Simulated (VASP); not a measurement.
# Mg (Fm-3m) in VASP: single point with LDA

Aim: the single point of Mg with LDA.

All numbers are computed with VASP 6.6.1; they aren't measurements. Logs are shortened: lines on timing, memory, paths and dates and some standing lists are left out, and cuts for length are marked.

### Step 1. The cell of the first run

Symmetry: Fm-3m, No. 225, cubic system. The conventional cell has a = 7.302 Å, b = 7.302 Å, c = 7.302 Å, α = 90.00°, β = 90.00°, γ = 90.00°. Mg (site symmetry m-3m) has 8 Mg at 3.16 Å within 4.2 Å. Within 4.2 Å of Mg (site symmetry -43m) lie 10 Mg at 3.16 to 3.65 Å.

### Step 2. Single point, LDA

Contents of INCAR:

```
SYSTEM = Mg
  PREC = Accurate
  ENCUT = 600
  EDIFF = 1E-6
  ISMEAR = 1
  SIGMA = 0.1
  LREAL = .False.
  LASPH = .True.
  NELM = 120
  ALGO = Normal
  ISIF = 2
  LWAVE = .False.
  LCHARG = .False.
  NBANDS = 10
  GGA_COMPAT = .False.
```

Contents of KPOINTS:

```
regular mesh
0
Gamma
  6 6 6
  0 0 0
```

Contents of POSCAR:

```
Mg
1.0
    0.0000000000      3.6508170000      3.6508170000
    3.6508170000      0.0000000000      3.6508170000
    3.6508170000      3.6508170000      0.0000000000
Mg
3
Direct
    0.0000000000      0.0000000000      0.0000000000
    0.2500000000      0.2500000000      0.2500000000
    0.7500000000      0.7500000000      0.7500000000
```

Potentials or basis: VASP PAW LDA potentials, release 64 (Mg).

The run is started by

```bash
cat potpaw_LDA.64/Mg/POTCAR > POTCAR
mpirun -np 1 vasp_std > vasp.out
```

OUTCAR:

```text
SYSTEM = Mg
   PREC = Accurate
   ENCUT = 600
   EDIFF = 1E-6
   ISMEAR = 1
   LREAL = .False.
   LASPH = .True.
   NELM = 120
   ISIF = 2

 ion  position               nearest neighbor table
   1  0.000  0.000  0.000-   3 3.16   3 3.16   3 3.16   2 3.16   3 3.16   2 3.16   2 3.16   2 3.16

   2  0.250  0.250  0.250-   1 3.16   1 3.16   1 3.16   1 3.16   3 3.65   3 3.65   3 3.65   3 3.65
                             3 3.65   3 3.65
   3  0.750  0.750  0.750-   1 3.16   1 3.16   1 3.16   1 3.16   2 3.65   2 3.65   2 3.65   2 3.65
                             2 3.65   2 3.65

  LATTYP: Found a face centered cubic cell.
 ALAT       =     7.3016340000

  Lattice vectors:

 A1 = (   0.0000000000,   3.6508170000,   3.6508170000)
 A2 = (   3.6508170000,   0.0000000000,   3.6508170000)
 A3 = (   3.6508170000,   3.6508170000,   0.0000000000)

Analysis of symmetry for initial positions (statically):
=====================================================================
 Subroutine PRICEL returns:
 Original cell was already a primitive cell.

 Routine SETGRP: Setting up the symmetry group for a
 face centered cubic supercell.

 Subroutine GETGRP returns: Found 48 space group operations
 (whereof 48 operations were pure point group operations)
 out of a pool of 48 trial point group operations.

The static configuration has the point symmetry O_h .

Analysis of symmetry for dynamics (positions and initial velocities):
=====================================================================
 Subroutine PRICEL returns:
 Original cell was already a primitive cell.

 Routine SETGRP: Setting up the symmetry group for a
 face centered cubic supercell.

 Subroutine GETGRP returns: Found 48 space group operations
 (whereof 48 operations were pure point group operations)
 out of a pool of 48 trial point group operations.

The dynamic configuration has the point symmetry O_h .

 Subroutine INISYM returns: Found 48 space group operations
 (whereof 48 operations are pure point group operations),
 and found     1 'primitive' translations

----------------------------------------------------------------------------------------

                                     Primitive cell

  volume of cell :      97.3196

  direct lattice vectors                    reciprocal lattice vectors
     0.000000000  3.650817000  3.650817000    -0.136955646  0.136955646  0.136955646
     3.650817000  0.000000000  3.650817000     0.136955646 -0.136955646  0.136955646
     3.650817000  3.650817000  0.000000000     0.136955646  0.136955646 -0.136955646

[... 86 lines left out ...]
   PSTRESS=    0.0 pullay stress
   NELECT =       6.0000    total number of electrons
   NUPDOWN=      -1.0000    fix difference up-down
   EMIN   =  10.00;   EMAX   =-10.00  energy-range for DOS
   EFERMI =   0.00;   METHOD = LEGACY
   ISMEAR =     1;   SIGMA  =   0.10  broadening in eV -4-tet -1-fermi 0-gaus
   EFERMI_NEDOS =   21; number of points for ismear=-14 and -15
   IALGO  =     38    algorithm
   IMIX   =      4    mixing-type and parameters
     AMIX     =   0.40;   BMIX     =  1.00
     AMIX_MAG =   1.60;   BMIX_MAG =  1.00
  volume/ion in A,a.u.               =      32.44       218.91
  Fermi-wavevector in a.u.,A,eV,Ry     =   0.646733  1.222149  5.690826  0.418264
  Thomas-Fermi vector in A             =   1.714812
   LORBIT       =      0    0 simple, 1 ext, 2 COOP (PROOUT), +10 PAW based schemes
   GGA     = CA    functional components
   LHFCALC =     F    Hartree Fock is set to
   AEXX    =    0.0000 exact exchange contribution
   IVDW    =     0    specifies the selected vdW correction
   LEPSILON=     F    determine dielectric tensor
   LRPA    =     F    only Hartree local field effects (RPA)
 non-spin polarized calculation
 Methfessel and Paxton  Order N= 1 SIGMA  =   0.10
  energy-cutoff  :      600.00
  volume of cell :       97.32
 maximum number of plane-waves:      3287
 NGX is ok and might be reduce to    42
   NGX = 21   NGY = 21   NGZ = 21

 number of electron       6.0000000 magnetization

 Free energy of the ion-electron system (eV)
  ---------------------------------------------------
  ext. energy  EPLUGINS =         0.00000000
  ---------------------------------------------------
  free energy    TOTEN  =        -4.20849245 eV

  energy without entropy =       -4.20548884  energy(sigma->0) =       -4.20749125

 E-fermi :   0.6895     XC(G=0):  -7.5170

 val. band max:        0.6425106131   @ k =   0.5000   0.3333   0.1667
 cond. band min:       0.7071407251   @ k =   0.5000   0.3333   0.0000
 fundamental gap:      0.0646301119
 Fermi energy:         0.6894660599

 k-point     1 :       0.0000    0.0000    0.0000
  band No.  band energies     occupation
      1      -4.8292      2.00000
      2       2.7885      0.00000
      3       2.7885      0.00000
      4       2.7885      0.00000
      5       3.1337      0.00000
      6       3.1337      0.00000
      7       3.1337      0.00000
      8       3.6356      0.00000
      9       5.1614      0.00000
     10       6.0258      0.00000
[... 183 lines left out ...]
 k-point    16 :      -0.3333    0.5000    0.1667
  band No.  band energies     occupation
      1      -1.9485      2.00000
      2      -1.9344      2.00000
      3      -1.0374      2.00000
      4      -0.1473      2.00000
      5       2.5131     -0.00000
      6       3.5314      0.00000
      7       5.0522      0.00000
      8       6.0593      0.00000
      9       7.6438      0.00000
     10       8.7948      0.00000

------------------------ aborting loop because EDIFF is reached ----------------------------------------

  FORCE on cell =-STRESS in cart. coord.  units (eV):
  Direction    XX          YY          ZZ          XY          YZ          ZX
  --------------------------------------------------------------------------------------
  -------------------------------------------------------------------------------------
  Total       -2.3413775     -2.3413775     -2.3413775     -0.0000000     -0.0000000      0.0000000
  in kB      -38.5462231    -38.5462231    -38.5462231     -0.0000000     -0.0000000      0.0000000
  external PRESSURE =     -38.5462231 kB  Pullay stress =       0.0000000 kB

 VOLUME and BASIS-vectors are now :
 -----------------------------------------------------------------------------
  energy-cutoff  :      600.00
  volume of cell :       97.32
      direct lattice vectors                 reciprocal lattice vectors
     0.000000000  3.650817000  3.650817000    -0.136955646  0.136955646  0.136955646
     3.650817000  0.000000000  3.650817000     0.136955646 -0.136955646  0.136955646
     3.650817000  3.650817000  0.000000000     0.136955646  0.136955646 -0.136955646

 POSITION                                       TOTAL-FORCE (eV/Angst)
 -----------------------------------------------------------------------------------
      0.00000      0.00000      0.00000         0.000000     -0.000000      0.000000
      1.82541      1.82541      1.82541        -0.000000      0.000000     -0.000000
      5.47623      5.47623      5.47623         0.000000     -0.000000      0.000000
 -----------------------------------------------------------------------------------
    total drift:                                0.000000     -0.000000     -0.000000

  FREE ENERGIE OF THE ION-ELECTRON SYSTEM (eV)
  ---------------------------------------------------
  free  energy   TOTEN  =        -4.2084924495 eV

  energy  without entropy=       -4.2054888435  energy(sigma->0) =       -4.20749125
```

Wall time 14 s (1 thread of Intel Xeon Platinum 8488C (Sapphire Rapids), shared host); peak memory 0.19 GiB.

Results:

* Free energy: -4.2085 eV
* Pressure: -3.9 GPa
* Band gap on the k mesh: zero (band 3 reaches 2.79 eV, above the bottom of band 4 at -0.15 eV)
